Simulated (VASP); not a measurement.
A run of VASP 6.6.1 is set up as follows.

Contents of POSCAR:

```
SnTe
1.0
    0.0000000000      3.1893303454      3.2850102558
    3.1893303454      0.0000000000      3.2850102558
    3.1893303454      3.1893303454      0.0000000000
Sn Te
1 1
Direct
    0.0000000000      0.0000000000      0.0000000000
    0.5000000000      0.5000000000      0.5000000000
```

File INCAR.step1:

```
PREC = Accurate
ENCUT = 550
ISMEAR = -1
SIGMA = 0.02
LREAL = False
LASPH = True
NELM = 120
NBANDS = 17
GGA = PE
ALGO = Normal
EDIFF = 1E-5
LWAVE = True
LCHARG = False
GGA_COMPAT = False
```

Contents of INCAR.step2:

```
PREC = Accurate
ENCUT = 550
EDIFF = 1E-6
ISMEAR = -1
SIGMA = 0.02
LREAL = False
LASPH = True
NELM = 120
ALGO = Normal
ISIF = 2
LWAVE = False
LCHARG = False
METAGGA = R2SCAN
LMIXTAU = True
NBANDS = 17
ISTART = 1
GGA_COMPAT = False
```

KPOINTS

```
Automatic mesh
0
Gamma
  8 8 8
```

Potentials or basis: VASP PAW PBE potentials, release 64 (Sn_d, Te).

The run is started by

```bash
$ cat potpaw_PBE.64/Sn_d/POTCAR potpaw_PBE.64/Te/POTCAR > POTCAR
$ cp INCAR.step1 INCAR
$ mpirun -np 1 vasp_std > vasp.out
$ cp INCAR.step2 INCAR
$ mpirun -np 1 vasp_std > vasp.out
```

(1) Estimate the pressure.

(2) Estimate the band gap on the k mesh.

Results:

(1) -1.2 GPa.

(2) 0.16 eV.

Caveat: the cell differs from its parent crystal (uniaxial z strain +3.0%); semilocal functionals underestimate gaps, and a narrow one can read as zero; the PAW data sets were made with another functional, which shifts forces and pressure a little; spin-orbit coupling is left out, which moves the levels of the heavy elements.

Run time: the r2SCAN single point behind this (2 atoms in its input) needed 3.2 min of wall time on one MPI rank of Intel Xeon (Emerald Rapids). The host was shared, so the time is rough.
